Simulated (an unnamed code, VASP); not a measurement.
# Two plane-wave programs on Tl

```
Tl
1.0
     3.40140    0.00000    0.00000
    -1.70070    2.94570    0.00000
     0.00000    0.00000    5.44300
Tl
2
Direct
  0.33333 0.66667 0.25000
  0.66667 0.33333 0.75000
```

Alike in both runs: task single point; functional LDA; k mesh 15 × 15 × 9; occupations fermi-dirac, width 0.1 eV; no spin polarisation.

|  | VASP | unnamed code |
| --- | --- | --- |
| version | VASP 6.6.1 | unnamed code |
| potentials or method | VASP PAW LDA potentials, release 64 (Tl_d), cutoff 520 eV | plane waves (420 eV) with PAW, scalar-relativistic |
| valence electrons in the cell | 26 | 26 |

```csv
,VASP,unnamed code,unnamed code less VASP
pressure (GPa),0.1,0.0,-0.10
"traceless stress, the component that is largest in VASP (GPa)",0.10,0.08,-0.021
```

LDA's correlation is that of Perdew and Zunger in VASP and of Perdew and Wang (1992) in the unnamed code.

Neither program's run includes spin-orbit coupling.

Cost of the runs:

- unnamed code: 3.7 s of wall time on 2 threads of an Arm Neoverse V1, started by `dft run input.yaml --threads 2 --pin off --max-ram 5120MiB --backend cpu --events-out ev --progress --plain --runs-dir out`.

Each run was timed once on a host shared with other jobs, which can slow it. A run may also have computed things that aren't shown. The unnamed code was a development build.
